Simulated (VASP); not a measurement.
CsSnI3, 5 atoms in the cell. Symmetry: Pm-3m, No. 221, cubic system. Conventional cell: a = 6.327 Å, b = 6.327 Å, c = 6.327 Å, α = 90.00°, β = 90.00°, γ = 90.00°. Within 5.9 Å of Cs (site symmetry m-3m) lie 12 I at 4.47 Å and 8 Sn at 5.48 Å. Within 4.2 Å of Sn (site symmetry m-3m) lie 6 I at 3.16 Å. I (site symmetry 4/mmm) has 2 Sn at 3.16 Å within 4.2 Å. 

| Item | Value |
| --- | --- |
| Program | VASP 6.6.1 |
| Task | single point |
| Functional | PBEsol |
| Potentials or basis | VASP PAW PBE potentials, release 64 (Cs_sv, Sn_d, I) |
| Cutoff | 500 eV |
| k mesh | 3 × 3 × 3 |
| Occupations | gaussian, width 0.01 eV |
| Spin | no spin polarisation |
| Dipole correction | no |
| Further INCAR settings | ALGO = Normal; EDIFF = 1e-06; NBANDS = 30 |

Potentials or basis: VASP PAW PBE potentials, release 64 (Cs_sv, Sn_d, I).

Command:

```sh
$ cat potpaw_PBE.64/Cs_sv/POTCAR potpaw_PBE.64/Sn_d/POTCAR potpaw_PBE.64/I/POTCAR > POTCAR
$ mpirun -np 1 vasp_std > vasp.out
```

Hardware: 1 thread of Intel Xeon 8481C, on a shared host.

Q: How long does it take, and how much memory?

A: It took 39 s on 1 thread of Intel Xeon 8481C (shared host), peak memory 0.32 GiB. Counts: scf iterations 13, k points 4.
